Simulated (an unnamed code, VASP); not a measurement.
## Cs3N: VASP beside the unnamed code

```
Cs N
1.0
     6.02528    0.00000    0.00000
     0.00000    6.02528    0.00000
     0.00000    0.00000    6.02528
Cs N
3 1
Direct
  0.50000 0.00000 0.00000
  0.00000 0.50000 0.00000
  0.00000 0.00000 0.50000
  0.00000 0.00000 0.00000
```

Alike in both runs: functional PBE; k mesh 3 × 3 × 3; occupations gaussian, width 0.15 eV; no spin polarisation.

The unnamed code relaxed the structure, and its values are those at the end. VASP's run is a single point on that final structure, the one shown.

|  | VASP | unnamed code |
| --- | --- | --- |
| version | VASP 6.6.1 | unnamed code |
| potentials or method | VASP PAW PBE potentials, release 64 (Cs_sv, N) | scalar-relativistic, plane waves, PAW |
| plane-wave cutoff (eV) | 600 | 420 |
| valence electrons in the cell | 32 | 32 |

VASP gave:

* gap on the k mesh at the Fermi level (eV): none
* pressure (GPa): 0.7

Question: What did the unnamed code give for the same quantities?

Answer: gap on the k mesh at the Fermi level (eV): none; pressure (GPa): 0.6.

A gap of «none» marks a metal or a gap that the smearing closes. The functional is the same, so the differences come from potentials, cutoffs and numerics.

Spin-orbit coupling is off throughout.

Run times:

- unnamed code: 2.1 s of wall time on 1 thread of an AMD EPYC 9R45 (Zen 5), started by `dft run input.yaml --threads 1 --pin off --max-ram 2560MiB --backend cpu --events-out ev --progress --plain --runs-dir out`.

Each time is that of a single run on a host shared with other jobs, which can slow it. The unnamed code's time covers its whole relaxation, of 4 steps. The unnamed code was a development build. These times show the scale of the cost.
